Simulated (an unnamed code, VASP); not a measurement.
# Two plane-wave programs on HfN

```xyz
2
Lattice="0.0000 2.2559 2.2559 2.2559 0.0000 2.2559 2.2559 2.2559 0.0000" Properties=species:S:1:pos:R:3 pbc="T T T"
Hf    0.0000    0.0000    0.0000
N     2.2559    2.2559    2.2559
```

Alike in both runs: task relaxation of cell and atoms; functional LDA; k mesh 16 × 16 × 16; occupations gaussian, width 0.1 eV; no spin polarisation.

|  | VASP | unnamed code |
| --- | --- | --- |
| version | VASP 6.6.1 | unnamed code |
| potentials or method | VASP PAW LDA potentials, release 64 (Hf_pv, N), cutoff 600 eV | scalar-relativistic, plane waves, PAW |
| valence electrons in the cell | 15 | 31 |

VASP gave:

```
gap on the k mesh at the Fermi level, each at its own relaxed structure (eV) : none
relaxed volume (Å³/atom)                                                     : 11.10
relaxed cell length with the largest relative difference (Å)                 : 3.155
```

Q: Which values does the unnamed code return?

A: gap on the k mesh at the Fermi level, each at its own relaxed structure (eV): none; relaxed volume (Å³/atom): 11.15; relaxed cell length with the largest relative difference (Å): 3.160.

LDA's correlation is that of Perdew and Zunger in VASP and of Perdew and Wang (1992) in the unnamed code. A gap of «none» marks a metal or a gap that the smearing closes. VASP's potentials hold 15 valence electrons a cell and the unnamed code's 31, so a difference there can come from the potentials and not from the codes.

Neither program's run includes spin-orbit coupling.

Cost of the runs:

|  | VASP | unnamed code |
| --- | --- | --- |
| wall time | not given | 7.4 s |
| run on | 1 core | 4 threads |
| processor | Intel Xeon Platinum 8259CL (Skylake/Cascade Lake) | AMD EPYC 7R43 (Zen 3) |
| launch command | `mpirun -np 1 vasp_std > vasp.out` | `dft run input.yaml --threads 4 --pin off --max-ram 10240MiB --backend cpu --events-out ev --progress --plain --runs-dir out` |

Each run was timed once on a host shared with other jobs, which can slow it. The unnamed code's time covers its whole relaxation, of 7 steps. The unnamed code was a development build.
